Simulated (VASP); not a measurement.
# Cs3Bi2Br9 (P-3m1) in VASP: electric field gradients with LDA

Aim: the electric field gradients of Cs3Bi2Br9 with LDA.

Everything below comes from runs of VASP 6.6.1. Logs are shortened: lines on timing, memory, paths and dates and some standing lists are left out, and cuts for length are marked.

## Step 1: The cell of the first run

The structure is trigonal, space group P-3m1 (No. 164). The conventional cell has a = 7.683 Å, b = 7.683 Å, c = 9.586 Å, α = 90.00°, β = 90.00°, γ = 120.00°. Cs (site symmetry 3m) has 12 Br at 3.82 to 3.93 Å and 5 Bi at 4.47 to 5.12 Å within 5.2 Å. Cs (site symmetry -3m) has 12 Br at 3.84 to 3.93 Å and 6 Bi at 4.82 Å within 5.0 Å. Bi (site symmetry 3m) has 6 Br at 2.71 to 2.91 Å within 3.6 Å. Br (site symmetry 2/m) has 2 Bi at 2.91 Å and 4 Cs at 3.84 to 3.93 Å and 8 Br at 3.84 to 4.00 Å within 4.1 Å. Br (site symmetry m) has 1 Bi at 2.71 Å and 8 Br at 3.67 to 4.00 Å and 4 Cs at 3.82 to 3.93 Å within 4.1 Å.

## Step 2: Electric field gradients, LDA

Contents of INCAR:

```
ALGO     = Normal         # electronic algorithm
EDIFF    = 1E-8           # SCF threshold, eV
ENCUT    = 400            # plane-wave cutoff, eV
GGA      = CA             # functional
GGA_COMPAT= False        
ISIF     = 2              # what is computed and relaxed
ISMEAR   = 0              # smearing method
LASPH    = True           # aspherical terms in the spheres
LCHARG   = False          # write CHGCAR
LEFG     = True         
LREAL    = False          # projectors in reciprocal space
LWAVE    = False          # write WAVECAR
NBANDS   = 73             # bands
NELM     = 120            # most SCF steps
PREC     = Accurate       # precision mode
SIGMA    = 0.01           # smearing width, eV
```

Contents of KPOINTS:

```
k-points
0
Gamma
  6 6 4
```

Contents of POSCAR:

```
Cs3Bi2Br9
1.0
    7.6834082120      0.0000000000      0.0000000000
   -3.8417041060      6.6540266992      0.0000000000
    0.0000000000      0.0000000000      9.5858948832
Cs Bi Br
3 2 9
Direct
    0.6666666667      0.3333333333      0.6620793639
    0.3333333333      0.6666666667      0.3379206361
    0.0000000000      0.0000000000      0.0000000000
    0.6666666667      0.3333333333      0.1957683007
    0.3333333333      0.6666666667      0.8042316993
    0.5000000000      0.5000000000      0.0000000000
    0.5000000000      0.0000000000      0.0000000000
    0.0000000000      0.5000000000      0.0000000000
    0.3195812980      0.1597906490      0.3441811122
    0.8402093510      0.1597906490      0.3441811122
    0.8402093510      0.6804187020      0.3441811122
    0.1597906490      0.3195812980      0.6558188878
    0.1597906490      0.8402093510      0.6558188878
    0.6804187020      0.8402093510      0.6558188878
```

Potentials or basis: VASP PAW LDA potentials, release 64 (Cs_sv, Bi_d, Br).

Launch:

```sh
$ cat potpaw_LDA.64/Cs_sv/POTCAR potpaw_LDA.64/Bi_d/POTCAR potpaw_LDA.64/Br/POTCAR > POTCAR
$ mpirun -np 1 vasp_std > vasp.out
```

OUTCAR:

```text
EDIFF = 1E-8
   ENCUT = 400
   GGA = CA
   ISIF = 2
   ISMEAR = 0
   LASPH = True
   LREAL = False
   NELM = 120
   PREC = Accurate

 ion  position               nearest neighbor table
   1  0.667  0.333  0.662-
   2  0.333  0.667  0.338-
   3  0.000  0.000  0.000-
   4  0.667  0.333  0.196-  10 2.71  11 2.71   9 2.71   7 2.91   8 2.91   6 2.91
   5  0.333  0.667  0.804-  13 2.71  12 2.71  14 2.71   7 2.91   8 2.91   6 2.91
   6  0.500  0.500  0.000-   4 2.91   5 2.91
   7  0.500  0.000  0.000-   4 2.91   5 2.91
   8  0.000  0.500  0.000-   4 2.91   5 2.91
   9  0.320  0.160  0.344-   4 2.71
  10  0.840  0.160  0.344-   4 2.71
  11  0.840  0.680  0.344-   4 2.71
  12  0.160  0.320  0.656-   5 2.71
  13  0.160  0.840  0.656-   5 2.71
  14  0.680  0.840  0.656-   5 2.71

  LATTYP: Found a hexagonal cell.
 ALAT       =     7.6834082120
 C/A-ratio  =     1.2476097350

  Lattice vectors:

 A1 = (   7.6834082120,   0.0000000000,   0.0000000000)
 A2 = (  -3.8417041060,   6.6540266992,   0.0000000000)
 A3 = (   0.0000000000,   0.0000000000,   9.5858948832)

Analysis of symmetry for initial positions (statically):
=====================================================================
 Subroutine PRICEL returns:
 Original cell was already a primitive cell.

 Routine SETGRP: Setting up the symmetry group for a
 hexagonal supercell.

 Subroutine GETGRP returns: Found 12 space group operations
 (whereof 12 operations were pure point group operations)
 out of a pool of 24 trial point group operations.

The static configuration has the point symmetry D_3d.

Analysis of symmetry for dynamics (positions and initial velocities):
=====================================================================
 Subroutine PRICEL returns:
 Original cell was already a primitive cell.

 Routine SETGRP: Setting up the symmetry group for a
 hexagonal supercell.

 Subroutine GETGRP returns: Found 12 space group operations
 (whereof 12 operations were pure point group operations)
 out of a pool of 24 trial point group operations.

The dynamic configuration has the point symmetry D_3d.

 Subroutine INISYM returns: Found 12 space group operations
 (whereof 12 operations are pure point group operations),
 and found     1 'primitive' translations

----------------------------------------------------------------------------------------

                                     Primitive cell

  volume of cell :     490.0847

  direct lattice vectors                    reciprocal lattice vectors
     7.683408212  0.000000000  0.000000000     0.130150575  0.075142470  0.000000000
    -3.841704106  6.654026699  0.000000000     0.000000000  0.150284940  0.000000000
     0.000000000  0.000000000  9.585894883     0.000000000  0.000000000  0.104319942

  length of vectors
     7.683408212  7.683408212  9.585894883     0.150284940  0.150284940  0.104319942

  position of ions in fractional coordinates (direct lattice)
     0.666666667  0.333333333  0.662079364
     0.333333333  0.666666667  0.337920636
     0.000000000  0.000000000  0.000000000
     0.666666667  0.333333333  0.195768301
     0.333333333  0.666666667  0.804231699
     0.500000000  0.500000000  0.000000000
     0.500000000  0.000000000  0.000000000
     0.000000000  0.500000000  0.000000000
     0.319581298  0.159790649  0.344181112
     0.840209351  0.159790649  0.344181112
     0.840209351  0.680418702  0.344181112
     0.159790649  0.319581298  0.655818888
     0.159790649  0.840209351  0.655818888
     0.680418702  0.840209351  0.655818888

  ion indices of the primitive-cell ions
   primitive index   ion index
                 1           1
                 2           2
                 3           3
                 4           4
                 5           5
                 6           6
                 7           7
                 8           8
                 9           9
                10          10
                11          11
                12          12
                13          13
[... 78 lines left out ...]
   ISIF   =      2    stress and relaxation
   ISYM   =      2    0-nonsym 1-usesym 2-fastsym
   POTIM  = 0.5000    time-step for ionic-motion
   TEBEG  =    0.0;   TEEND  =   0.0 temperature during run
   PSTRESS=    0.0 pullay stress
   NELECT =     120.0000    total number of electrons
   NUPDOWN=      -1.0000    fix difference up-down
   EMIN   =  10.00;   EMAX   =-10.00  energy-range for DOS
   EFERMI =   0.00;   METHOD = LEGACY
   ISMEAR =     0;   SIGMA  =   0.01  broadening in eV -4-tet -1-fermi 0-gaus
   EFERMI_NEDOS =   21; number of points for ismear=-14 and -15
   IALGO  =     38    algorithm
   IMIX   =      4    mixing-type and parameters
     AMIX     =   0.40;   BMIX     =  1.00
     AMIX_MAG =   1.60;   BMIX_MAG =  1.00
  volume/ion in A,a.u.               =      35.01       236.23
  Fermi-wavevector in a.u.,A,eV,Ry     =   1.024185  1.935428 14.271885  1.048954
  Thomas-Fermi vector in A             =   2.157958
   LORBIT       =      0    0 simple, 1 ext, 2 COOP (PROOUT), +10 PAW based schemes
   GGA     = CA    functional components
   LHFCALC =     F    Hartree Fock is set to
   AEXX    =    0.0000 exact exchange contribution
   IVDW    =     0    specifies the selected vdW correction
   LEPSILON=     F    determine dielectric tensor
   LRPA    =     F    only Hartree local field effects (RPA)
 non-spin polarized calculation
 Gauss-broadening in eV      SIGMA  =   0.01
  energy-cutoff  :      400.00
  volume of cell :      490.08
 maximum number of plane-waves:      8928
   NGX = 25   NGY = 25   NGZ = 31

 number of electron     119.9999970 magnetization

 Free energy of the ion-electron system (eV)
  ---------------------------------------------------
  ext. energy  EPLUGINS =         0.00000000
  ---------------------------------------------------
  free energy    TOTEN  =       -48.63285652 eV

  energy without entropy =      -48.63285652  energy(sigma->0) =      -48.63285652

 E-fermi :   1.0394     XC(G=0):  -8.6969

 val. band max:        0.9908377844   @ k =   0.1667  -0.0000   0.0000
 cond. band min:       3.1545626557   @ k =   0.0000   0.0000   0.0000
 fundamental gap:      2.1637248714
 Fermi energy:         1.0394172848

 k-point     1 :       0.0000    0.0000    0.0000
  band No.  band energies     occupation
      1     -21.4290      2.00000
      2     -21.4290      2.00000
      3     -21.4248      2.00000
      4     -21.4248      2.00000
      5     -21.3713      2.00000
      6     -21.3712      2.00000
[... 1789 lines left out ...]
     71       7.2515      0.00000
     72       7.4499      0.00000
 [bands above 72 left out]

------------------------ aborting loop because EDIFF is reached ----------------------------------------

  FORCE on cell =-STRESS in cart. coord.  units (eV):
  Direction    XX          YY          ZZ          XY          YZ          ZX
  --------------------------------------------------------------------------------------
  -------------------------------------------------------------------------------------
  Total        0.1228156      0.1228156      0.1123038      0.0000000      0.0000000      0.0000000
  in kB        0.4015069      0.4015069      0.3671420      0.0000000      0.0000000      0.0000000
  external PRESSURE =       0.3900520 kB  Pullay stress =       0.0000000 kB

 VOLUME and BASIS-vectors are now :
 -----------------------------------------------------------------------------
  energy-cutoff  :      400.00
  volume of cell :      490.08
      direct lattice vectors                 reciprocal lattice vectors
     7.683408212  0.000000000  0.000000000     0.130150575  0.075142470  0.000000000
    -3.841704106  6.654026699  0.000000000     0.000000000  0.150284940  0.000000000
     0.000000000  0.000000000  9.585894883     0.000000000  0.000000000  0.104319942

 POSITION                                       TOTAL-FORCE (eV/Angst)
 -----------------------------------------------------------------------------------
      3.84170      2.21801      6.34662        -0.000000     -0.000000      0.001355
     -0.00000      4.43602      3.23927        -0.000000     -0.000000     -0.001355
      0.00000      0.00000      0.00000        -0.000000     -0.000000      0.000000
      3.84170      2.21801      1.87661        -0.000000     -0.000000     -0.019354
     -0.00000      4.43602      7.70928        -0.000000     -0.000000      0.019354
      1.92085      3.32701      0.00000        -0.000000     -0.000000      0.000000
      3.84170      0.00000      0.00000        -0.000000     -0.000000      0.000000
     -1.92085      3.32701      0.00000        -0.000000     -0.000000      0.000000
      1.84161      1.06325      3.29928        -0.017432     -0.010064      0.012460
      5.84180      1.06325      3.29928         0.017432     -0.010064      0.012460
      3.84170      4.52752      3.29928        -0.000000      0.020129      0.012460
      0.00000      2.12650      6.28661        -0.000000     -0.020129     -0.012460
     -2.00010      5.59078      6.28661        -0.017432      0.010064     -0.012460
      2.00010      5.59078      6.28661         0.017432      0.010064     -0.012460
 -----------------------------------------------------------------------------------
    total drift:                               -0.000000      0.000000     -0.000000

  FREE ENERGIE OF THE ION-ELECTRON SYSTEM (eV)
  ---------------------------------------------------
  free  energy   TOTEN  =       -48.6328565189 eV

  energy  without entropy=      -48.6328565189  energy(sigma->0) =      -48.63285652

 Electric field gradients (V/A^2)
---------------------------------------------------------------------
 ion       V_xx      V_yy      V_zz      V_xy      V_xz      V_yz
---------------------------------------------------------------------
   1      -4.911    -4.910     9.821     0.001     0.000    -0.000
   2      -4.911    -4.910     9.821     0.001     0.000    -0.000
   3       1.455     1.456    -2.911     0.001     0.000    -0.000
   4       8.275     8.277   -16.552     0.001    -0.000     0.000
   5       8.275     8.277   -16.552     0.001    -0.000     0.000
   6      19.665   -70.384    50.719   -77.985   158.075   -91.264
   7    -115.407    64.688    50.719    -0.001    -0.000   182.529
   8      19.665   -70.384    50.719    77.983  -158.075   -91.264
   9      89.898   -55.508   -34.390   125.924  -143.538   -82.872
  10      89.898   -55.508   -34.390  -125.925   143.538   -82.872
  11    -128.209   162.600   -34.390    -0.001     0.000   165.744
  12    -128.209   162.600   -34.390    -0.001     0.000   165.744
  13      89.898   -55.508   -34.390  -125.925   143.538   -82.872
  14      89.898   -55.508   -34.390   125.924  -143.538   -82.872
---------------------------------------------------------------------

 Electric field gradients after diagonalization (V/A^2)
 (convention: |V_zz| > |V_xx| > |V_yy|)
----------------------------------------------------------------------
 ion       V_xx      V_yy      V_zz     asymmetry (V_yy - V_xx)/ V_zz
----------------------------------------------------------------------
   1      -4.911    -4.910     9.821       0.000
   2      -4.911    -4.910     9.821       0.000
   3       1.457     1.454    -2.911       0.001
   4       8.277     8.274   -16.552       0.000
   5       8.277     8.274   -16.552       0.000
   6    -124.958  -115.408   240.367       0.040
   7    -124.959  -115.407   240.366       0.040
   8    -124.959  -115.407   240.366       0.040
   9    -128.696  -128.209   256.906       0.002
  10    -128.696  -128.211   256.907       0.002
  11    -128.696  -128.209   256.906       0.002
  12    -128.696  -128.209   256.906       0.002
  13    -128.696  -128.211   256.907       0.002
  14    -128.696  -128.209   256.906       0.002
----------------------------------------------------------------------

           NMR quadrupolar parameters

 Cq : quadrupolar parameter    Cq=e*Q*V_zz/h
 eta: asymmetry parameters     (V_yy - V_xx)/ V_zz
 Q  : nuclear electric quadrupole moment in mb (millibarn)
----------------------------------------------------------------------
 ion       Cq(MHz)       eta       Q (mb)
----------------------------------------------------------------------
   1       0.024       0.000       1.000
   2       0.024       0.000       1.000
   3      -0.007       0.001       1.000
   4      -0.040       0.000       1.000
   5      -0.040       0.000       1.000
   6       0.581       0.040       1.000
   7       0.581       0.040       1.000
   8       0.581       0.040       1.000
   9       0.621       0.002       1.000
  10       0.621       0.002       1.000
  11       0.621       0.002       1.000
  12       0.621       0.002       1.000
  13       0.621       0.002       1.000
  14       0.621       0.002       1.000
----------------------------------------------------------------------
```

Wall time 27 min (1 thread of Intel Xeon 8259CL, shared host); peak memory 0.61 GiB.

What came out:

```
Free energy                             : -48.6329 eV
Pressure                                : 0.0 GPa
Largest force                           : 0.024 eV/Å
Band gap on the k mesh                  : 2.16 eV (least direct gap 2.22 eV)
Largest electric field gradient by atom : Cs +9.8, -2.9 (each value once); Bi -16.6; Br +240.4, +256.9 (each value once) V/Å²
```

Forces on the atoms (eV/Å):
```
Cs   0.000  0.000  0.001
Cs   0.000  0.000 -0.001
Cs   0.000  0.000  0.000
Bi   0.000  0.000 -0.019
Bi   0.000  0.000  0.019
Br   0.000  0.000  0.000
Br   0.000  0.000  0.000
Br   0.000  0.000  0.000
Br  -0.017 -0.010  0.012
Br   0.017 -0.010  0.012
Br   0.000  0.020  0.012
Br   0.000 -0.020 -0.012
Br  -0.017  0.010 -0.012
Br   0.017  0.010 -0.012
```

Electric field gradients, principal values (V/Å²):
| atom | least | middle | greatest (by size) |
| --- | --- | --- | --- |
| 1 Cs | -4.910 | -4.911 | 9.821 |
| 2 Cs | -4.910 | -4.911 | 9.821 |
| 3 Cs | 1.454 | 1.457 | -2.911 |
| 4 Bi | 8.274 | 8.277 | -16.552 |
| 5 Bi | 8.274 | 8.277 | -16.552 |
| 6 Br | -115.408 | -124.958 | 240.367 |
| 7 Br | -115.407 | -124.959 | 240.366 |
| 8 Br | -115.407 | -124.959 | 240.366 |
| 9 Br | -128.209 | -128.696 | 256.906 |
| 10 Br | -128.211 | -128.696 | 256.907 |
| 11 Br | -128.209 | -128.696 | 256.906 |
| 12 Br | -128.209 | -128.696 | 256.906 |
| 13 Br | -128.211 | -128.696 | 256.907 |
| 14 Br | -128.209 | -128.696 | 256.906 |

Caveat: without QUAD_EFG the Cq values of the log hold for a quadrupole moment of 1 mb, not for the nuclei; spin-orbit coupling is left out, which moves the levels of the heavy elements. A k mesh can miss the band edges.
